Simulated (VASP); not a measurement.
## TePb: single point with PBE

Crystal: TePb.

```
Pb Te
1.0
     4.64567    0.00000    0.00000
     0.00000    4.64567    0.00000
     0.00000    0.00000    6.56997
Pb Te
2 2
Cartesian
  0.0000 0.0000 0.0000
  2.3228 2.3228 3.2850
  2.3228 2.3228 0.0000
  0.0000 0.0000 3.2850
```

| Quantity | Value |
| --- | --- |
| Program | VASP 6.6.1 |
| Task | single point |
| Functional | PBE |
| Potentials or basis | VASP PAW PBE potentials, release 64 (Pb_d, Te) |
| Cutoff | 500 eV |
| k mesh | 4 × 4 × 4 |
| Occupations | gaussian, width 0.1 eV |
| Spin | no spin polarisation |

```
Pressure               : -0.1 GPa
Band gap on the k mesh : 0.83 eV
```

Levels at points of the mesh, in eV from the valence-band top:
```tsv
k point	band 18	band 19	band 20	band 21	band 22	band 23
(0.00, 0.00, 0.00)	-1.15	-1.15	-1.15	3.51	4.03	4.03
(0.50, 0.00, 0.00)	-0.90	-0.53	-0.53	1.69	1.69	1.85
(0.50, 0.50, 0.00)	-2.51	-2.51	-2.51	3.51	3.51	5.30
(0.00, 0.00, 0.50)	-1.91	-1.23	-1.23	2.55	2.55	4.25
(0.50, 0.00, 0.50)	-0.73	0.00	0.00	0.83	0.83	1.40
(0.50, 0.50, 0.50)	-3.44	-0.27	-0.27	1.73	1.73	5.20
```

Wall time 48 s on 1 thread of Intel Xeon 8481C, on a shared host, peak memory 0.26 GiB.

Caveat: spin-orbit coupling is left out, which moves the levels of the heavy elements. A k mesh can miss the band edges.
